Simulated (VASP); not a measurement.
# Co5Au (P1) in VASP: single point with r2SCAN

Aim: the single point of Co5Au with r2SCAN.

All numbers are computed with VASP 6.6.1; they aren't measurements. Logs are shortened: lines on timing, memory, paths and dates and some standing lists are left out, and cuts for length are marked.

### Step 1. The cell of the first run

The typed cell holds 6 atoms: a = 4.790 Å, b = 4.732 Å, c = 3.841 Å, α = 90.08°, β = 90.24°, γ = 119.80°.

### Step 2. Single point, r2SCAN

Contents of POSCAR:

```
Co5Au
1.0
    4.7900570000      0.0250930000     -0.0099780000
   -2.3732980000      4.0942700000     -0.0033010000
   -0.0083130000     -0.0079750000      3.8412100000
Au Co
1 5
Direct
    0.9941100000      0.9733300000      0.0186020000
    0.4803810000      0.9549310000      0.4500800000
    0.3975810000      0.3992610000      0.5011200000
    0.9630680000      0.4799050000      0.5258300000
    0.3258240000      0.7018610000      0.0167770000
    0.6642730000      0.3240750000      0.9706680000
```

Contents of INCAR.step1:

```
  ALGO = Normal
  EDIFF = 1E-5
  ENCUT = 660
  GGA = PE
  GGA_COMPAT = False
  ISMEAR = 1
  LASPH = True
  LCHARG = False
  LREAL = False
  LWAVE = True
  NBANDS = 37
  NELM = 120
  PREC = Accurate
  SIGMA = 0.0268
```

Contents of INCAR.step2:

```
  ALGO = Normal
  EDIFF = 1E-6
  ENCUT = 660
  GGA_COMPAT = False
  ISIF = 2
  ISMEAR = 1
  ISTART = 1
  LASPH = True
  LCHARG = False
  LMIXTAU = True
  LREAL = False
  LWAVE = False
  METAGGA = R2SCAN
  NBANDS = 37
  NELM = 120
  PREC = Accurate
  SIGMA = 0.0268
```

Contents of KPOINTS:

```
Automatic mesh
0
Gamma
  4 5 5
  0.5 0 0
```

Potentials or basis: VASP PAW PBE potentials, release 64 (Au, Co).

Started as:

```
cat potpaw_PBE.64/Au/POTCAR potpaw_PBE.64/Co/POTCAR > POTCAR
cp INCAR.step1 INCAR
mpirun -np 1 vasp_std > vasp.out
cp INCAR.step2 INCAR
mpirun -np 1 vasp_std > vasp.out
```

OUTCAR:

```text
EDIFF = 1E-6
   ENCUT = 660
   ISIF = 2
   ISMEAR = 1
   ISTART = 1
   LASPH = True
   LREAL = False
   METAGGA = R2SCAN
   NELM = 120
   PREC = Accurate

 ion  position               nearest neighbor table
   1  0.994  0.973  0.019-   5 2.49   6 2.67   3 2.71   6 2.79   5 2.79   6 2.81   3 2.81   2 2.89
                             2 2.94   4 2.95   4 2.99   5 2.99   4 3.12   4 3.15   2 3.23   2 3.25
   2  0.480  0.955  0.450-   5 1.96   3 2.33   6 2.39   4 2.40   5 2.42   4 2.43   3 2.47   6 2.50
                             1 2.89   1 2.94   1 3.23   1 3.25
   3  0.398  0.399  0.501-   4 2.30   6 2.33   2 2.33   2 2.47   5 2.47   6 2.53   4 2.54   5 2.57
                             1 2.71   1 2.81   1 3.37
   4  0.963  0.480  0.526-   6 2.12   3 2.30   2 2.40   5 2.41   2 2.43   6 2.46   5 2.48   3 2.54
                             1 2.95   1 2.99   1 3.12   1 3.15
   5  0.326  0.702  0.017-   2 1.96   4 2.41   2 2.42   3 2.47   4 2.48   1 2.49   3 2.57   6 2.57
                             6 2.76   1 2.79   6 2.96   1 2.99
   6  0.664  0.324  0.971-   4 2.12   3 2.33   2 2.39   4 2.46   2 2.50   3 2.53   5 2.57   1 2.67
                             5 2.76   1 2.79   1 2.81   5 2.96

  LATTYP: Found a triclinic cell.
 ALAT       =     4.7759870102
 B/A-ratio  =     0.9908735258
 C/A-ratio  =     0.8042792549
 COS(alpha) =     0.0014084113
 COS(beta)  =     0.0056661855
 COS(gamma) =     0.4924431318

  Lattice vectors:

 A1 = (  -2.4167590000,  -4.1193630000,   0.0132790000)
 A2 = (   2.3732980000,  -4.0942700000,   0.0033010000)
 A3 = (  -0.0083130000,  -0.0079750000,   3.8412100000)

Analysis of symmetry for initial positions (statically):
=====================================================================
 Subroutine PRICEL returns:
 Original cell was already a primitive cell.

 Routine SETGRP: Setting up the symmetry group for a
 triclinic supercell.

 Subroutine GETGRP returns: Found  1 space group operations
 (whereof  1 operations were pure point group operations)
 out of a pool of  2 trial point group operations.

The static configuration has the point symmetry C_1 .

Analysis of symmetry for dynamics (positions and initial velocities):
=====================================================================
 Subroutine PRICEL returns:
 Original cell was already a primitive cell.

 Routine SETGRP: Setting up the symmetry group for a
 triclinic supercell.

 Subroutine GETGRP returns: Found  1 space group operations
 (whereof  1 operations were pure point group operations)
 out of a pool of  2 trial point group operations.

The dynamic configuration has the point symmetry C_1 .

 Subroutine INISYM returns: Found  1 space group operations
 (whereof  1 operations are pure point group operations),
 and found     1 'primitive' translations

----------------------------------------------------------------------------------------

                                     Primitive cell

  volume of cell :      75.5611

  direct lattice vectors                    reciprocal lattice vectors
     4.790057000  0.025093000 -0.009978000     0.208135217  0.120648909  0.000700926
    -2.373298000  4.094270000 -0.003301000    -0.001274570  0.243505369  0.000502800
    -0.008313000 -0.007975000  3.841210000     0.000539561  0.000522660  0.260336887

  length of vectors
     4.790133117  4.732399088  3.841227274     0.240576222  0.243509223  0.260337971

  position of ions in fractional coordinates (direct lattice)
     0.994110000  0.973330000  0.018602000
     0.480381000  0.954931000  0.450080000
     0.397581000  0.399261000  0.501120000
     0.963068000  0.479905000  0.525830000
     0.325824000  0.701861000  0.016777000
     0.664273000  0.324075000  0.970668000

  ion indices of the primitive-cell ions
   primitive index   ion index
                 1           1
                 2           2
                 3           3
                 4           4
                 5           5
                 6           6

----------------------------------------------------------------------------------------

 KPOINTS: Automatic mesh

Automatic generation of k-mesh.
 Grid dimensions read from file:
 generate k-points for:    4    5    5

 Generating k-lattice:

  Cartesian coordinates                     Fractional coordinates (reciprocal lattice)
     0.052033804  0.030162227  0.000175231     0.250000000 -0.000000000  0.000000000
    -0.000254914  0.048701074  0.000100560     0.000000000  0.200000000 -0.000000000
     0.000107912  0.000104532  0.052067377     0.000000000  0.000000000  0.200000000

  Length of vectors
     0.060144056  0.048701845  0.052067594

  Shift w.r.t. Gamma in fractional coordinates (k-lattice)
     0.500000000  0.000000000  0.000000000

 Subroutine IBZKPT returns following result:
 ===========================================

 Found     50 irreducible k-points:

 Following reciprocal coordinates:
            Coordinates               Weight
  0.125000  0.000000  0.000000      2.000000
  0.375000  0.000000  0.000000      2.000000
  0.125000  0.200000  0.000000      2.000000
  0.375000  0.200000 -0.000000      2.000000
 -0.375000  0.200000 -0.000000      2.000000
 -0.125000  0.200000 -0.000000      2.000000
[... 16 lines left out ...]
  0.125000 -0.400000  0.200000      2.000000
  0.375000 -0.400000  0.200000      2.000000
 [... further k-points ...]
   k-points           NKPTS =     50   k-points in BZ     NKDIM =     50   number of bands    NBANDS=     37
   number of dos      NEDOS =    301   number of ions     NIONS =      6
   total plane-waves  NPLWV =  51200
   dimension x,y,z NGX =    40 NGY =   40 NGZ =   32
   dimension x,y,z NGXF=    80 NGYF=   80 NGZF=   64
   ions per type =               1   5
   NGX,Y,Z   is equivalent  to a cutoff of  13.88, 14.05, 13.85 a.u.
   NGXF,Y,Z  is equivalent  to a cutoff of  27.76, 28.10, 27.70 a.u.
 SYSTEM =  unknown system
   PREC   = accura    normal or accurate (medium, high low for compatibility)
   ISTART =      1    job   : 0-new  1-cont  2-samecut
   ICHARG =      0    charge: 1-file 2-atom 10-const
   ISPIN  =      1    spin polarized calculation?
   LNONCOLLINEAR =      F non collinear calculations
   LSORBIT =      F    spin-orbit coupling
   LASPH  =      T    aspherical Exc in radial PAW
   ENCUT  =  660.0 eV  48.51 Ry    6.96 a.u.  10.03  9.91  8.05*2*pi/ulx,y,z
   NELM   =    120;   NELMIN=  2; NELMDL=  0     # of ELM steps
   EDIFF  = 0.1E-05   stopping-criterion for ELM
   LREAL  =      F    real-space projection
   EDIFFG = 0.1E-04   stopping-criterion for IOM
   NSW    =      0    number of steps for IOM
   IBRION =     -1    ionic relax: 0-MD 1-quasi-New 2-CG
   NFREE  =      0    steps in history (QN), initial steepest desc. (CG)
   ISIF   =      2    stress and relaxation
   ISYM   =      2    0-nonsym 1-usesym 2-fastsym
   POTIM  = 0.5000    time-step for ionic-motion
   TEBEG  =    0.0;   TEEND  =   0.0 temperature during run
   PSTRESS=    0.0 pullay stress
   NELECT =      56.0000    total number of electrons
   NUPDOWN=      -1.0000    fix difference up-down
   EMIN   =  10.00;   EMAX   =-10.00  energy-range for DOS
   EFERMI =   0.00;   METHOD = LEGACY
   ISMEAR =     1;   SIGMA  =   0.03  broadening in eV -4-tet -1-fermi 0-gaus
   EFERMI_NEDOS =   21; number of points for ismear=-14 and -15
   IALGO  =     38    algorithm
   IMIX   =      4    mixing-type and parameters
     AMIX     =   0.40;   BMIX     =  1.00
     AMIX_MAG =   1.60;   BMIX_MAG =  1.00
  volume/ion in A,a.u.               =      12.59        84.99
  Fermi-wavevector in a.u.,A,eV,Ry     =   1.481511  2.799649 29.863069  2.194874
  Thomas-Fermi vector in A             =   2.595412
   LORBIT       =      0    0 simple, 1 ext, 2 COOP (PROOUT), +10 PAW based schemes
   METAGGA = R2SCAN    functional components
   LHFCALC =     F    Hartree Fock is set to
   AEXX    =    0.0000 exact exchange contribution
   IVDW    =     0    specifies the selected vdW correction
   LEPSILON=     F    determine dielectric tensor
   LRPA    =     F    only Hartree local field effects (RPA)
 non-spin polarized calculation
 Methfessel and Paxton  Order N= 1 SIGMA  =   0.03
  energy-cutoff  :      660.00
  volume of cell :       75.56
 maximum number of plane-waves:      2927
   NGX = 21   NGY = 19   NGZ = 17

 number of electron      56.0000007 magnetization

 Free energy of the ion-electron system (eV)
  ---------------------------------------------------
  ext. energy  EPLUGINS =         0.00000000
  ---------------------------------------------------
  free energy    TOTEN  =      -110.89275814 eV

  energy without entropy =     -110.89269505  energy(sigma->0) =     -110.89273711

 E-fermi :   8.9591     XC(G=0): -13.8444

 val. band max:        8.9578054310   @ k =  -0.1250  -0.2000   0.4000
 cond. band min:       8.9605862454   @ k =  -0.3750   0.4000   0.0000
 fundamental gap:      0.0027808144
 Fermi energy:         8.9590570283

 k-point     1 :       0.1250    0.0000    0.0000
  band No.  band energies     occupation
      1       0.1232      2.00000
      2       3.5924      2.00000
      3       3.6192      2.00000
      4       3.8596      2.00000
      5       4.0764      2.00000
      6       4.1384      2.00000
[... 29 lines left out ...]
     36      14.2678      0.00000
     37      15.2419      0.00000

 k-point     2 :       0.3750    0.0000    0.0000
  band No.  band energies     occupation
      1       1.3187      2.00000
      2       2.9730      2.00000
      3       3.8068      2.00000
      4       4.0371      2.00000
      5       4.2006      2.00000
      6       4.2369      2.00000
[... 29 lines left out ...]
     36      16.4047      0.00000
     37      17.1572      0.00000
[... 838 lines left out ...]
     36      14.4911      0.00000
     37      15.8169      0.00000

 k-point    24 :       0.3750   -0.4000    0.2000
  band No.  band energies     occupation
      1       1.8156      2.00000
      2       3.1951      2.00000
      3       3.6718      2.00000
      4       3.9788      2.00000
      5       4.2098      2.00000
      6       4.3269      2.00000
[... 29 lines left out ...]
     36      14.0792      0.00000
     37      16.5849      0.00000

 [... further k-points ...]

------------------------ aborting loop because EDIFF is reached ----------------------------------------

  FORCE on cell =-STRESS in cart. coord.  units (eV):
  Direction    XX          YY          ZZ          XY          YZ          ZX
  --------------------------------------------------------------------------------------
  -------------------------------------------------------------------------------------
  Total       -4.5452468     -4.1942147      1.6758000      0.4850259      2.1282515     -0.1666504
  in kB      -96.3762033    -88.9330132     35.5332167     10.2843607     45.1268788     -3.5336111
  external PRESSURE =     -49.9253333 kB  Pullay stress =       0.0000000 kB

 VOLUME and BASIS-vectors are now :
 -----------------------------------------------------------------------------
  energy-cutoff  :      660.00
  volume of cell :       75.56
      direct lattice vectors                 reciprocal lattice vectors
     4.790057000  0.025093000 -0.009978000     0.208135217  0.120648909  0.000700926
    -2.373298000  4.094270000 -0.003301000    -0.001274570  0.243505369  0.000502800
    -0.008313000 -0.007975000  3.841210000     0.000539561  0.000522660  0.260336887

 POSITION                                       TOTAL-FORCE (eV/Angst)
 -----------------------------------------------------------------------------------
      2.45169      4.00987      0.05832        -0.898661      0.672066     -0.043686
      0.03098      3.91821      1.72091         0.629854      1.743149      2.833352
      0.95270      1.64066      1.91962        -0.102418     -0.008637     -0.103320
      3.46982      1.98483      2.00863         0.203744      0.414489     -1.095967
     -0.10515      2.88165      0.05888         0.739374     -2.465376     -2.922780
      2.40471      1.33578      3.72084        -0.571892     -0.355692      1.332401
 -----------------------------------------------------------------------------------
    total drift:                               -0.000519     -0.000306      0.000170

  FREE ENERGIE OF THE ION-ELECTRON SYSTEM (eV)
  ---------------------------------------------------
  free  energy   TOTEN  =      -110.8927581366 eV

  energy  without entropy=     -110.8926950515  energy(sigma->0) =     -110.89273711
```

Run time: 21 min. Hardware: 1 thread of Oxide Virtual Turin-like, shared host; peak memory 0.31 GiB.

What came out:

| Item | Value |
| --- | --- |
| Free energy | -110.8928 eV |
| Pressure | -5.0 GPa |
| Largest force | 3.895 eV/Å |
| Band gap on the k mesh | zero (bands 28 and 29 overlap by 0.14 eV) |

Forces on the atoms (eV/Å):
```
Au  -0.899  0.672 -0.044
Co   0.630  1.743  2.833
Co  -0.102 -0.009 -0.103
Co   0.204  0.414 -1.096
Co   0.739 -2.465 -2.923
Co  -0.572 -0.356  1.332
```

Caveat: the stress differs along the axes, from -10 to 4 GPa; the PAW data sets were made with another functional, which shifts forces and pressure a little; spin-orbit coupling is left out, which moves the levels of the heavy elements; the run has no spin polarisation.
